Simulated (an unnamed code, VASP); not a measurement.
# One calculation of Tc, two programs

```
CELL_PARAMETERS angstrom
2.70233 0.00000 0.00000
-1.35117 2.34029 0.00000
0.00000 0.00000 8.65116
ATOMIC_POSITIONS crystal
Tc 0.66667 0.33333 0.75000
Tc 0.00000 0.00000 0.50000
Tc 0.33333 0.66667 0.25000
Tc 0.00000 0.00000 0.00000
```

Change from the starting cell: volume scaled by 0.96.

Alike in both runs: task single point; functional PBEsol; k mesh 11 × 11 × 3; occupations fermi-dirac, width 0.05 eV; no spin polarisation.

```csv
,VASP,unnamed code
version,VASP 6.6.1,unnamed code
potentials or method,"VASP PAW PBE potentials, release 64 (Tc_pv), cutoff 520 eV","all-electron LAPW, scalar-relativistic"
```

The unnamed code gave:

| Property | Result |
| --- | --- |
| gap on the k mesh at the Fermi level (eV) | none |
| pressure (GPa) | 8.4 |
| traceless stress, the component that is largest in VASP (GPa) | 1.38 |

Q: What did VASP give for the same quantities?

A: gap on the k mesh at the Fermi level (eV): none; pressure (GPa): 7.6; traceless stress, the component that is largest in VASP (GPa): 1.35.

VASP's potentials were made for PBE, not for PBEsol. A gap of «none» marks a metal or a gap that the smearing closes. The unnamed code ran all-electron here, and VASP with PAW potentials.

Cost of the runs:

- unnamed code: 42 s of wall time on 2 threads of an Arm Neoverse N1, started by `dft run input.yaml --threads 2 --pin off --max-ram 8192MiB --backend cpu --events-out ev --progress --plain --runs-dir out`.

Each run was timed once on a shared host, so it is rough. A run may also have computed things that aren't shown. The unnamed code was a development build. These times show the scale of the cost.
